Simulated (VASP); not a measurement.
# Ba3Lu (Pm-3m) in VASP: single point with LDA

Aim: the single point of Ba3Lu with LDA.

All numbers are computed with VASP 6.6.1; they aren't measurements. Logs are shortened: lines on timing, memory, paths and dates and some standing lists are left out, and cuts for length are marked.

### Step 1. The cell of the first run

It takes space group Pm-3m (No. 221, cubic). The conventional cell has a = 5.588 Å, b = 5.588 Å, c = 5.588 Å, α = 90.00°, β = 90.00°, γ = 90.00°. Within 5.2 Å of Lu (site symmetry m-3m) lie 12 Ba at 3.95 Å. Ba (site symmetry 4/mmm) has 4 Lu at 3.95 Å and 8 Ba at 3.95 Å within 5.2 Å.

### Step 2. Single point, LDA

File INCAR:

```
SYSTEM = Ba3Lu
ALGO = Normal
EDIFF = 1E-6
ENCUT = 600
GGA = CA
GGA_COMPAT = .FALSE.
ISIF = 2
ISMEAR = 1
LASPH = .TRUE.
LCHARG = .FALSE.
LREAL = .FALSE.
LWAVE = .FALSE.
NBANDS = 36
NELM = 120
PREC = Accurate
SIGMA = 0.05
```

File KPOINTS:

```
k-points
0
G
  5 5 5
  0 0 0
```

File POSCAR:

```
Ba3Lu
1.0
    5.5881502427      0.0000000000      0.0000000000
    0.0000000000      5.5881502427      0.0000000000
    0.0000000000      0.0000000000      5.5881502427
Lu Ba
1 3
Direct
    0.0000000000      0.0000000000      0.0000000000
    0.0000000000      0.5000000000      0.5000000000
    0.5000000000      0.0000000000      0.5000000000
    0.5000000000      0.5000000000      0.0000000000
```

Potentials or basis: VASP PAW PBE potentials, release 64 (Lu, Ba_sv).

Started as:

```
$ cat potpaw_PBE.64/Lu/POTCAR potpaw_PBE.64/Ba_sv/POTCAR > POTCAR
$ mpirun -np 1 vasp_std > vasp.out
```

OUTCAR:

```text
SYSTEM = Ba3Lu
   EDIFF = 1E-6
   ENCUT = 600
   GGA = CA
   ISIF = 2
   ISMEAR = 1
   LASPH = .TRUE.
   LREAL = .FALSE.
   NELM = 120
   PREC = Accurate

 ion  position               nearest neighbor table
   1  0.000  0.000  0.000-   2 3.95   3 3.95   4 3.95   2 3.95   3 3.95   2 3.95   4 3.95   2 3.95
                             3 3.95   4 3.95   3 3.95   4 3.95
   2  0.000  0.500  0.500-   1 3.95   3 3.95   4 3.95   1 3.95   4 3.95   1 3.95   3 3.95   1 3.95
                             3 3.95   4 3.95   4 3.95   3 3.95
   3  0.500  0.000  0.500-   1 3.95   2 3.95   4 3.95   1 3.95   4 3.95   2 3.95   4 3.95   4 3.95
                             1 3.95   2 3.95   1 3.95   2 3.95
   4  0.500  0.500  0.000-   1 3.95   2 3.95   3 3.95   2 3.95   3 3.95   1 3.95   3 3.95   3 3.95
                             1 3.95   2 3.95   2 3.95   1 3.95

  LATTYP: Found a simple cubic cell.
 ALAT       =     5.5881502427

  Lattice vectors:

 A1 = (   5.5881502427,   0.0000000000,   0.0000000000)
 A2 = (   0.0000000000,   5.5881502427,   0.0000000000)
 A3 = (   0.0000000000,   0.0000000000,   5.5881502427)

Analysis of symmetry for initial positions (statically):
=====================================================================
 Subroutine PRICEL returns:
 Original cell was already a primitive cell.

 Routine SETGRP: Setting up the symmetry group for a
 simple cubic supercell.

 Subroutine GETGRP returns: Found 48 space group operations
 (whereof 48 operations were pure point group operations)
 out of a pool of 48 trial point group operations.

The static configuration has the point symmetry O_h .

Analysis of symmetry for dynamics (positions and initial velocities):
=====================================================================
 Subroutine PRICEL returns:
 Original cell was already a primitive cell.

 Routine SETGRP: Setting up the symmetry group for a
 simple cubic supercell.

 Subroutine GETGRP returns: Found 48 space group operations
 (whereof 48 operations were pure point group operations)
 out of a pool of 48 trial point group operations.

The dynamic configuration has the point symmetry O_h .

 Subroutine INISYM returns: Found 48 space group operations
 (whereof 48 operations are pure point group operations),
 and found     1 'primitive' translations

----------------------------------------------------------------------------------------
[... 81 lines left out ...]
   NELM   =    120;   NELMIN=  2; NELMDL= -5     # of ELM steps
   EDIFF  = 0.1E-05   stopping-criterion for ELM
   LREAL  =      F    real-space projection
   EDIFFG = 0.1E-04   stopping-criterion for IOM
   NSW    =      0    number of steps for IOM
   IBRION =     -1    ionic relax: 0-MD 1-quasi-New 2-CG
   NFREE  =      0    steps in history (QN), initial steepest desc. (CG)
   ISIF   =      2    stress and relaxation
   ISYM   =      2    0-nonsym 1-usesym 2-fastsym
   POTIM  = 0.5000    time-step for ionic-motion
   TEBEG  =    0.0;   TEEND  =   0.0 temperature during run
   PSTRESS=    0.0 pullay stress
   NELECT =      55.0000    total number of electrons
   NUPDOWN=      -1.0000    fix difference up-down
   EMIN   =  10.00;   EMAX   =-10.00  energy-range for DOS
   EFERMI =   0.00;   METHOD = LEGACY
   ISMEAR =     1;   SIGMA  =   0.05  broadening in eV -4-tet -1-fermi 0-gaus
   EFERMI_NEDOS =   21; number of points for ismear=-14 and -15
   IALGO  =     38    algorithm
   IMIX   =      4    mixing-type and parameters
     AMIX     =   0.40;   BMIX     =  1.00
     AMIX_MAG =   1.60;   BMIX_MAG =  1.00
  volume/ion in A,a.u.               =      43.63       294.40
  Fermi-wavevector in a.u.,A,eV,Ry     =   1.114109  2.105361 16.888078  1.241239
  Thomas-Fermi vector in A             =   2.250701
   LORBIT       =      0    0 simple, 1 ext, 2 COOP (PROOUT), +10 PAW based schemes
   GGA     = CA    functional components
   LHFCALC =     F    Hartree Fock is set to
   AEXX    =    0.0000 exact exchange contribution
   IVDW    =     0    specifies the selected vdW correction
   LEPSILON=     F    determine dielectric tensor
   LRPA    =     F    only Hartree local field effects (RPA)
 non-spin polarized calculation
 Methfessel and Paxton  Order N= 1 SIGMA  =   0.05
  energy-cutoff  :      600.00
  volume of cell :      174.50
 maximum number of plane-waves:      5850
 NGX is ok and might be reduce to    48

 number of electron      55.0000003 magnetization

 Free energy of the ion-electron system (eV)
  ---------------------------------------------------
  ext. energy  EPLUGINS =         0.00000000
  ---------------------------------------------------
  free energy    TOTEN  =       -11.05921813 eV

  energy without entropy =      -11.06026764  energy(sigma->0) =      -11.05956797

 E-fermi :   2.3201     XC(G=0):  -8.9630

 val. band max:        2.2539099880   @ k =   0.4000   0.2000   0.2000
 cond. band min:       2.3296411960   @ k =   0.4000   0.2000   0.2000
 fundamental gap:      0.0757312080
 Fermi energy:         2.3201046544

 k-point     1 :       0.0000    0.0000    0.0000
  band No.  band energies     occupation
      1     -54.6451      2.00000
      2     -25.9182      2.00000
      3     -25.7294      2.00000
      4     -25.7294      2.00000
      5     -25.4539      2.00000
      6     -25.4539      2.00000
[... 379 lines left out ...]
     35       4.1120      0.00000
     36       4.3636      0.00000

------------------------ aborting loop because EDIFF is reached ----------------------------------------

  FORCE on cell =-STRESS in cart. coord.  units (eV):
  Direction    XX          YY          ZZ          XY          YZ          ZX
  --------------------------------------------------------------------------------------
  -------------------------------------------------------------------------------------
  Total       -0.0785232     -0.0785232     -0.0785232     -0.0000000      0.0000000     -0.0000000
  in kB       -0.7209490     -0.7209490     -0.7209490     -0.0000000      0.0000000     -0.0000000
  external PRESSURE =      -0.7209490 kB  Pullay stress =       0.0000000 kB

 VOLUME and BASIS-vectors are now :
 -----------------------------------------------------------------------------
  energy-cutoff  :      600.00
  volume of cell :      174.50
      direct lattice vectors                 reciprocal lattice vectors
     5.588150243  0.000000000  0.000000000     0.178950092  0.000000000  0.000000000
     0.000000000  5.588150243  0.000000000     0.000000000  0.178950092  0.000000000
     0.000000000  0.000000000  5.588150243     0.000000000  0.000000000  0.178950092

 POSITION                                       TOTAL-FORCE (eV/Angst)
 -----------------------------------------------------------------------------------
      0.00000      0.00000      0.00000         0.000000      0.000000      0.000000
      0.00000      2.79408      2.79408         0.000000      0.000000      0.000000
      2.79408      0.00000      2.79408         0.000000      0.000000      0.000000
      2.79408      2.79408      0.00000         0.000000      0.000000      0.000000
 -----------------------------------------------------------------------------------
    total drift:                                0.000000      0.000000      0.000000

  FREE ENERGIE OF THE ION-ELECTRON SYSTEM (eV)
  ---------------------------------------------------
  free  energy   TOTEN  =       -11.0592181314 eV

  energy  without entropy=      -11.0602676355  energy(sigma->0) =      -11.05956797
```

stdout:

```text
POSCAR found type information on POSCAR LuBa
 POSCAR found :  2 types and       4 ions
 scaLAPACK will be used
 -----------------------------------------------------------------------------
|                                                                             |
|                                                                             |
|     You enforced a specific xc type in the INCAR file but a different       |
|     I HOPE YOU KNOW WHAT YOU ARE DOING!                                     |
|                                                                             |
 -----------------------------------------------------------------------------

 LDA part: xc-table for (Slater(with rela. corr.)+CA(PZ))
 , standard interpolation
 POSCAR, INCAR and KPOINTS ok, starting setup
 FFT: planning ... GRIDC
 FFT: planning ... GRID_SOFT
 FFT: planning ... GRID
 WAVECAR not read
 entering main loop
```

It took 78 s on 1 thread of Intel Xeon 8481C, shared host; peak memory 0.29 GiB.

Results:

```yaml
Free_energy: -11.0592 eV
Pressure: -0.1 GPa
Band_gap_on_the_k_mesh: zero (an odd number of electrons rules out a gap without spin polarisation)
```

Levels at points of the mesh, in eV from the Fermi level:
| k point | band 24 | band 25 | band 26 | band 27 | band 28 | band 29 | band 30 | band 31 |
| --- | --- | --- | --- | --- | --- | --- | --- | --- |
| (0.00, 0.00, 0.00) | -3.75 | -1.64 | -1.14 | -1.14 | -0.60 | -0.60 | -0.60 | 1.89 |

Caveat: the PAW data sets were made with another functional, which shifts forces and pressure a little; spin-orbit coupling is left out, which moves the levels of the heavy elements.

The gap in the log of VASP goes by the Fermi energy; the results here count the filled bands.